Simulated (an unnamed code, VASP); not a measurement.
## Two plane-wave programs on TaO3

```
Ta O
1.0
     3.02906    0.00000    0.00000
    -1.51453    2.62325    0.00000
     0.00000    0.00000   19.25359
Ta O
1 3
Direct
  0.00000 0.00000 0.26628
  0.33333 0.66667 0.32480
  0.66667 0.33333 0.20775
  0.11111 0.88889 0.40115
```

Alike in both runs: task single point; functional PBE; dispersion D3(BJ); k mesh 9 × 9 × 1; occupations gaussian, width 0.1 eV; collinear spin.

|  | VASP | unnamed code |
| --- | --- | --- |
| version | VASP 6.6.1 | unnamed code |
| potentials or method | VASP PAW PBE potentials, release 64 (Ta_pv, O) | scalar-relativistic, plane waves, PAW |
| plane-wave cutoff (eV) | 520 | 420 |
| valence electrons in the cell | 29 | 31 |

The unnamed code gave:

```
gap on the k mesh at the Fermi level (eV)                     : none
rms of the force components (eV/Å)                            : 1.151
net moment per atom (μB)                                      : 0.30
size of the moment on the site where the two differ most (μB) : 0.14
```

Question: Which values does VASP return?

Answer: gap on the k mesh at the Fermi level (eV): none; rms of the force components (eV/Å): 1.121; net moment per atom (μB): 0.30; size of the moment on the site where the two differ most (μB): 0.25.

Site moments also hang on the region over which each program counts them. Atom by atom the forces differ by 0.037 eV/Å (rms over components). A gap of «none» marks a metal or a gap that the smearing closes. VASP's potentials hold 29 valence electrons a cell and the unnamed code's 31, so a difference there can come from the potentials and not from the codes. The unnamed code's warnings: stability check not made.

Neither program's run includes spin-orbit coupling.

Run times:

- unnamed code: 15 s of wall time on 1 thread of an Intel Xeon 6975P-C (Granite Rapids), started by `dft run input.yaml --threads 1 --pin off --max-ram 3072MiB --backend cpu --events-out ev --progress --plain --runs-dir out`.

Each run was timed once on a host shared with other jobs, which can slow it. A run may also have computed things that aren't shown. The unnamed code was a development build.
